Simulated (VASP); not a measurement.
Wanted: the native input for a VASP 6.6.1 run.

| Property | Result |
| --- | --- |
| Task | single point |
| Functional | LDA |
| Potentials or basis | VASP PAW LDA potentials, release 64 (Ni) |
| Cutoff | 600 eV |
| k mesh | 14 × 14 × 5 |
| Occupations | fermi-dirac, width 0.1 eV |
| Spin | collinear spin, ferrimagnetic start |
| Starting moments | [0.6, 0.6, -0.6] μB |
| Dipole correction | no |
| Further INCAR settings | ALGO = Normal; EDIFF = 1e-06; NBANDS = 26 |

The structure of Ni lies in POSCAR:

```
Ni
1.0
    0.0000000000      1.7619350000      1.7619350000
   -1.7619350000      1.7619350000      0.0000000000
   -3.5238700000     -3.5238700000      3.5238700000
Ni
3
Direct
    0.0000000000      0.0000000000      0.0000000000
    0.3333333333      0.3333333333      0.3333333333
    0.6666666667      0.6666666667      0.6666666667
```

These files were run (other wordings do the same):

INCAR

```
PREC     = Accurate       # precision mode
ENCUT    = 600            # plane-wave cutoff, eV
EDIFF    = 1E-6           # SCF threshold, eV
ISMEAR   = -1             # smearing method
SIGMA    = 0.1            # smearing width, eV
LREAL    = False          # projectors in reciprocal space
LASPH    = True           # aspherical terms in the spheres
NELM     = 200            # most SCF steps
ALGO     = Normal         # electronic algorithm
ISIF     = 2              # what is computed and relaxed
LWAVE    = False          # write WAVECAR
LCHARG   = False          # write CHGCAR
ISPIN    = 2              # spin polarisation
MAGMOM   = 0.6 0.6 -0.6   # initial moments
LORBIT   = 11             # projections on sites
LMAXMIX  = 4              # l up to which the mixer works
GGA      = CA             # functional
NBANDS   = 26             # bands
GGA_COMPAT= False
```

KPOINTS

```
Automatic mesh
0
Gamma
  14 14 5
```

Potentials or basis: VASP PAW LDA potentials, release 64 (Ni).

Run with:

```sh
$ cat potpaw_LDA.64/Ni/POTCAR > POTCAR
$ mpirun -np 1 vasp_std > vasp.out
```

Results of the run:

The pressure is -17.6 GPa, the net moment is 1.68 μB per cell and the site moments are Ni +0.57 μB. The valence electrons inside the program's atomic spheres are Ni 9.31.

Caveat: the cell stands under tension.

Wall time 8 min on 1 thread of Oxide Virtual Turin-like Processor, on a shared host, peak memory 0.22 GiB.
